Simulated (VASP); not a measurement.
# Al (Fm-3m) in VASP: single point with PBE

Aim: the single point of Al with PBE.

All numbers are computed with VASP 6.6.1; they aren't measurements. Logs are shortened: lines on timing, memory, paths and dates and some standing lists are left out, and cuts for length are marked.

**1. The cell of the first run**

The structure is cubic, space group Fm-3m (No. 225). Conventional cell: a = 3.999 Å, b = 3.999 Å, c = 3.999 Å, α = 90.00°, β = 90.00°, γ = 90.00°. Within 3.7 Å of Al (site symmetry m-3m) lie 12 Al at 2.83 Å.

**2. Single point, PBE (15.99 Å³/atom)**

The input, INCAR:

```
SYSTEM = Al
PREC     = Accurate       ! precision mode
ENCUT    = 500            ! plane-wave cutoff, eV
EDIFF    = 1E-6           ! SCF threshold, eV
ISMEAR   = -1             ! smearing method
SIGMA    = 0.05           ! smearing width, eV
LREAL    = .False.        ! projectors in reciprocal space
LASPH    = .True.         ! aspherical terms in the spheres
NELM     = 120            ! most SCF steps
ALGO     = Normal         ! electronic algorithm
ISIF     = 2              ! what is computed and relaxed
LWAVE    = .False.        ! write WAVECAR
LCHARG   = .False.        ! write CHGCAR
GGA      = PE             ! functional
NBANDS   = 8              ! bands
GGA_COMPAT= .False.
```

The input, KPOINTS:

```
Automatic mesh
0
Gamma
  17 17 17
  0 0 0
```

The input, POSCAR:

```
Al
1.0
    0.0000000000      1.9995615706      1.9995615706
    1.9995615706      0.0000000000      1.9995615706
    1.9995615706      1.9995615706      0.0000000000
Al
1
Direct
    0.0000000000      0.0000000000      0.0000000000
```

Potentials or basis: VASP PAW PBE potentials, release 64 (Al).

Launch:

```console
cat potpaw_PBE.64/Al/POTCAR > POTCAR
mpirun -np 1 vasp_std > vasp.out
```

OUTCAR:

```text
SYSTEM = Al
   PREC = Accurate
   ENCUT = 500
   EDIFF = 1E-6
   ISMEAR = -1
   LREAL = .False.
   LASPH = .True.
   NELM = 120
   ISIF = 2
   GGA = PE

 ion  position               nearest neighbor table
   1  0.000  0.000  0.000-

  LATTYP: Found a face centered cubic cell.
 ALAT       =     3.9991231412

  Lattice vectors:

 A1 = (   0.0000000000,   1.9995615706,   1.9995615706)
 A2 = (   1.9995615706,   0.0000000000,   1.9995615706)
 A3 = (   1.9995615706,   1.9995615706,   0.0000000000)

Analysis of symmetry for initial positions (statically):
=====================================================================
 Subroutine PRICEL returns:
 Original cell was already a primitive cell.

 Routine SETGRP: Setting up the symmetry group for a
 face centered cubic supercell.

 Subroutine GETGRP returns: Found 48 space group operations
 (whereof 48 operations were pure point group operations)
 out of a pool of 48 trial point group operations.

The static configuration has the point symmetry O_h .

Analysis of symmetry for dynamics (positions and initial velocities):
=====================================================================
 Subroutine PRICEL returns:
 Original cell was already a primitive cell.

 Routine SETGRP: Setting up the symmetry group for a
 face centered cubic supercell.

 Subroutine GETGRP returns: Found 48 space group operations
 (whereof 48 operations were pure point group operations)
 out of a pool of 48 trial point group operations.

The dynamic configuration has the point symmetry O_h .

 Subroutine INISYM returns: Found 48 space group operations
 (whereof 48 operations are pure point group operations),
 and found     1 'primitive' translations

----------------------------------------------------------------------------------------

                                     Primitive cell

  volume of cell :      15.9895

  direct lattice vectors                    reciprocal lattice vectors
     0.000000000  1.999561571  1.999561571    -0.250054816  0.250054816  0.250054816
     1.999561571  0.000000000  1.999561571     0.250054816 -0.250054816  0.250054816
     1.999561571  1.999561571  0.000000000     0.250054816  0.250054816 -0.250054816

  length of vectors
     2.827807092  2.827807092  2.827807092     0.433107645  0.433107645  0.433107645

  position of ions in fractional coordinates (direct lattice)
     0.000000000  0.000000000  0.000000000

  ion indices of the primitive-cell ions
   primitive index   ion index
                 1           1

----------------------------------------------------------------------------------------

 KPOINTS: Automatic mesh

Automatic generation of k-mesh.
 Grid dimensions read from file:
 generate k-points for:   17   17   17

 Generating k-lattice:

  Cartesian coordinates                     Fractional coordinates (reciprocal lattice)
    -0.014709107  0.014709107  0.014709107     0.058823529  0.000000000  0.000000000
     0.014709107 -0.014709107  0.014709107     0.000000000  0.058823529  0.000000000
     0.014709107  0.014709107 -0.014709107     0.000000000  0.000000000  0.058823529

  Length of vectors
     0.025476920  0.025476920  0.025476920

  Shift w.r.t. Gamma in fractional coordinates (k-lattice)
     0.000000000  0.000000000  0.000000000

 Subroutine IBZKPT returns following result:
 ===========================================

 Found    165 irreducible k-points:

 Following reciprocal coordinates:
            Coordinates               Weight
  0.000000  0.000000  0.000000      1.000000
  0.058824  0.000000  0.000000      8.000000
  0.117647  0.000000  0.000000      8.000000
  0.176471  0.000000  0.000000      8.000000
  0.235294  0.000000  0.000000      8.000000
  0.294118  0.000000  0.000000      8.000000
[... 16 lines left out ...]
 -0.176471  0.058824  0.000000     24.000000
 -0.117647  0.058824  0.000000     24.000000
 [... further k-points ...]
   k-points           NKPTS =    165   k-points in BZ     NKDIM =    165   number of bands    NBANDS=      8
   number of dos      NEDOS =    301   number of ions     NIONS =      1
   total plane-waves  NPLWV =  13824
   dimension x,y,z NGX =    24 NGY =   24 NGZ =   24
   dimension x,y,z NGXF=    48 NGYF=   48 NGZF=   48
   ions per type =               1
   NGX,Y,Z   is equivalent  to a cutoff of  14.11, 14.11, 14.11 a.u.
   NGXF,Y,Z  is equivalent  to a cutoff of  28.22, 28.22, 28.22 a.u.
 SYSTEM =  Al
   PREC   = accura    normal or accurate (medium, high low for compatibility)
   ISTART =      0    job   : 0-new  1-cont  2-samecut
   ICHARG =      2    charge: 1-file 2-atom 10-const
   ISPIN  =      1    spin polarized calculation?
   LNONCOLLINEAR =      F non collinear calculations
   LSORBIT =      F    spin-orbit coupling
   LASPH  =      T    aspherical Exc in radial PAW
   ENCUT  =  500.0 eV  36.75 Ry    6.06 a.u.   5.16  5.16  5.16*2*pi/ulx,y,z
   NELM   =    120;   NELMIN=  2; NELMDL= -5     # of ELM steps
   EDIFF  = 0.1E-05   stopping-criterion for ELM
   LREAL  =      F    real-space projection
   EDIFFG = 0.1E-04   stopping-criterion for IOM
   NSW    =      0    number of steps for IOM
   IBRION =     -1    ionic relax: 0-MD 1-quasi-New 2-CG
   NFREE  =      0    steps in history (QN), initial steepest desc. (CG)
   ISIF   =      2    stress and relaxation
   ISYM   =      2    0-nonsym 1-usesym 2-fastsym
   POTIM  = 0.5000    time-step for ionic-motion
   TEBEG  =    0.0;   TEEND  =   0.0 temperature during run
   PSTRESS=    0.0 pullay stress
   NELECT =       3.0000    total number of electrons
   NUPDOWN=      -1.0000    fix difference up-down
   EMIN   =  10.00;   EMAX   =-10.00  energy-range for DOS
   EFERMI =   0.00;   METHOD = LEGACY
   ISMEAR =    -1;   SIGMA  =   0.05  broadening in eV -4-tet -1-fermi 0-gaus
   EFERMI_NEDOS =   21; number of points for ismear=-14 and -15
   IALGO  =     38    algorithm
   IMIX   =      4    mixing-type and parameters
     AMIX     =   0.40;   BMIX     =  1.00
     AMIX_MAG =   1.60;   BMIX_MAG =  1.00
  volume/ion in A,a.u.               =      15.99       107.90
  Fermi-wavevector in a.u.,A,eV,Ry     =   0.937210  1.771071 11.950861  0.878363
  Thomas-Fermi vector in A             =   2.064298
   LORBIT       =      0    0 simple, 1 ext, 2 COOP (PROOUT), +10 PAW based schemes
   GGA     = PE    functional components
   LHFCALC =     F    Hartree Fock is set to
   AEXX    =    0.0000 exact exchange contribution
   IVDW    =     0    specifies the selected vdW correction
   LEPSILON=     F    determine dielectric tensor
   LRPA    =     F    only Hartree local field effects (RPA)
 non-spin polarized calculation
  energy-cutoff  :      500.00
  volume of cell :       15.99
 maximum number of plane-waves:       419
 NGX is ok and might be reduce to    24

 number of electron       3.0000000 magnetization

 Free energy of the ion-electron system (eV)
  ---------------------------------------------------
  ext. energy  EPLUGINS =         0.00000000
  ---------------------------------------------------
  free energy    TOTEN  =        -3.74613970 eV

  energy without entropy =       -3.74254026  energy(sigma->0) =       -3.74433998

 E-fermi :   8.3410     XC(G=0): -10.3106

 val. band max:        8.3356210829   @ k =  -0.3529   0.4706   0.1765
 cond. band min:       8.3422543998   @ k =  -0.4706   0.2941   0.1176
 fundamental gap:      0.0066333169
 Fermi energy:         8.3410038511

 k-point     1 :       0.0000    0.0000    0.0000
  band No.  band energies     occupation
      1      -3.0212      2.00000
      2      21.1274      0.00000
      3      21.1274      0.00000
      4      21.1274      0.00000
      5      22.8605      0.00000
      6      22.8605      0.00000
      7      22.8605      0.00000
      8      25.0281      0.00000

 k-point     2 :       0.0588    0.0000    0.0000
  band No.  band energies     occupation
      1      -2.9252      2.00000
      2      19.4989      0.00000
      3      20.8153      0.00000
      4      20.8153      0.00000
      5      23.3239      0.00000
      6      23.3239      0.00000
      7      23.4001      0.00000
      8      26.0486      0.00000

 k-point     3 :       0.1176    0.0000    0.0000
  band No.  band energies     occupation
      1      -2.6374      2.00000
      2      17.1018      0.00000
      3      20.2932      0.00000
      4      20.2932      0.00000
      5      23.3976      0.00000
      6      24.2625      0.00000
      7      24.2625      0.00000
      8      26.4272      0.00000

 k-point     4 :       0.1765    0.0000    0.0000
  band No.  band energies     occupation
      1      -2.1592      2.00000
      2      14.7008      0.00000
      3      19.8431      0.00000
      4      19.8431      0.00000
      5      23.1993      0.00000
      6      24.6786      0.00000
      7      24.6786      0.00000
      8      25.9845      0.00000

 k-point     5 :       0.2353    0.0000    0.0000
  band No.  band energies     occupation
      1      -1.4924      2.00000
      2      12.3936      0.00000
      3      19.5256      0.00000
      4      19.5256      0.00000
      5      23.0177      0.00000
      6      23.6698      0.00000
      7      23.6698      0.00000
      8      27.2171      0.00000
[... 177 lines left out ...]
 k-point    22 :      -0.2353    0.0588    0.0000
  band No.  band energies     occupation
      1      -1.1445      2.00000
      2      11.7184      0.00000
      3      17.6423      0.00000
      4      20.7489      0.00000
      5      22.1704      0.00000
      6      23.5402      0.00000
      7      23.8278      0.00000
      8      26.5741      0.00000

 k-point    23 :      -0.1765    0.0588    0.0000
  band No.  band energies     occupation
      1      -1.8730      2.00000
      2      13.9715      0.00000
      3      17.9392      0.00000
      4      20.9843      0.00000
      5      23.3018      0.00000
      6      23.7588      0.00000
      7      24.8562      0.00000
      8      25.1719      0.00000

 k-point    24 :      -0.1176    0.0588    0.0000
  band No.  band energies     occupation
      1      -2.4140      2.00000
      2      16.3054      0.00000
      3      18.4105      0.00000
      4      21.2928      0.00000
      5      23.5916      0.00000
      6      23.8935      0.00000
      7      24.9816      0.00000
      8      25.3123      0.00000

 [... further k-points ...]

------------------------ aborting loop because EDIFF is reached ----------------------------------------

  FORCE on cell =-STRESS in cart. coord.  units (eV):
  Direction    XX          YY          ZZ          XY          YZ          ZX
  --------------------------------------------------------------------------------------
  -------------------------------------------------------------------------------------
  Total        0.2512802      0.2512802      0.2512802      0.0000000     -0.0000000      0.0000000
  in kB       25.1787677     25.1787677     25.1787677      0.0000000     -0.0000000      0.0000000
  external PRESSURE =      25.1787677 kB  Pullay stress =       0.0000000 kB

 VOLUME and BASIS-vectors are now :
 -----------------------------------------------------------------------------
  energy-cutoff  :      500.00
  volume of cell :       15.99
      direct lattice vectors                 reciprocal lattice vectors
     0.000000000  1.999561571  1.999561571    -0.250054816  0.250054816  0.250054816
     1.999561571  0.000000000  1.999561571     0.250054816 -0.250054816  0.250054816
     1.999561571  1.999561571  0.000000000     0.250054816  0.250054816 -0.250054816

 POSITION                                       TOTAL-FORCE (eV/Angst)
 -----------------------------------------------------------------------------------
      0.00000      0.00000      0.00000         0.000000      0.000000      0.000000
 -----------------------------------------------------------------------------------
    total drift:                               -0.000000      0.000000     -0.000000

  FREE ENERGIE OF THE ION-ELECTRON SYSTEM (eV)
  ---------------------------------------------------
  free  energy   TOTEN  =        -3.7461397006 eV

  energy  without entropy=       -3.7425402641  energy(sigma->0) =       -3.74433998
```

It took 12 s on 1 thread of Intel Xeon 8259CL, shared host; peak memory 0.14 GiB.

Results:

```yaml
Free_energy: -3.7461 eV
Pressure: 2.5 GPa
Band_gap_on_the_k_mesh: zero (an odd number of electrons rules out a gap without spin polarisation)
```
